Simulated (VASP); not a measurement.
A run of VASP 6.6.1 is set up as follows.

INCAR

```
SYSTEM = CoPtO2
ALGO = Normal
EDIFF = 1E-6
EDIFFG = -0.01
ENCUT = 600
GGA = PE
IBRION = 2
ISIF = 4
ISMEAR = 0
LASPH = .TRUE.
LCHARG = .FALSE.
LREAL = .FALSE.
LWAVE = .FALSE.
NELM = 80
NSW = 50
PREC = Accurate
SIGMA = 0.1
```

The input KPOINTS:

```
k-points
0
G
  18 18 18
  0 0 0
```

File POSCAR:

```
CoPtO2
1.0
    1.3764573934      0.7946980466      5.8335035455
   -1.3764573934      0.7946980466      5.8335035455
    0.0000000000     -1.5893960932      5.8335035455
Co Pt O
1 1 2
Direct
    0.5000000000      0.5000000000      0.5000000000
    0.0000000000      0.0000000000      0.0000000000
    0.8882300223      0.8882300223      0.8882300223
    0.1117699777      0.1117699777      0.1117699777
```

Potentials or basis: VASP PAW PBE potentials, release 64 (Co, Pt, O).

The run is started by

```console
$ cat potpaw_PBE.64/Co/POTCAR potpaw_PBE.64/Pt/POTCAR potpaw_PBE.64/O/POTCAR > POTCAR
$ mpirun -np 1 vasp_std > vasp.out
```

Q: Estimate the band gap on the k mesh.

A: Zero (an odd number of electrons rules out a gap without spin polarisation).

Final structure:
```cif
data_structure
_symmetry_space_group_name_H-M 'P 1'
_symmetry_Int_Tables_number 1
_cell_length_a 6.0804
_cell_length_b 6.0804
_cell_length_c 6.0804
_cell_angle_alpha 26.084
_cell_angle_beta 26.084
_cell_angle_gamma 26.084
_cell_volume 38.29
loop_
_atom_site_label
_atom_site_type_symbol
_atom_site_fract_x
_atom_site_fract_y
_atom_site_fract_z
_atom_site_occupancy
Co1 Co 0.50000 0.50000 0.50000 1
Pt1 Pt 0.00000 0.00000 0.00000 1
O1 O 0.88863 0.88863 0.88863 1
O2 O 0.11137 0.11137 0.11137 1
```

Caveat: spin-orbit coupling is left out, which moves the levels of the heavy elements; an odd number of electrons without spin polarisation forces a metal; a magnetic or distorted state may lie lower; the run has no spin polarisation; semilocal functionals often make such compounds metallic where correlation or magnetic order opens a gap, which also shifts bond lengths. With open d or f shells a metallic result of PBE can be an artefact of self-interaction; +U or a hybrid may open a gap.

Cost: the PBE cell relaxation behind this (4 atoms in its input) took 90 min on one MPI rank of Intel Xeon Platinum 8375C (Ice Lake). The host was shared with other jobs, which can slow a run.
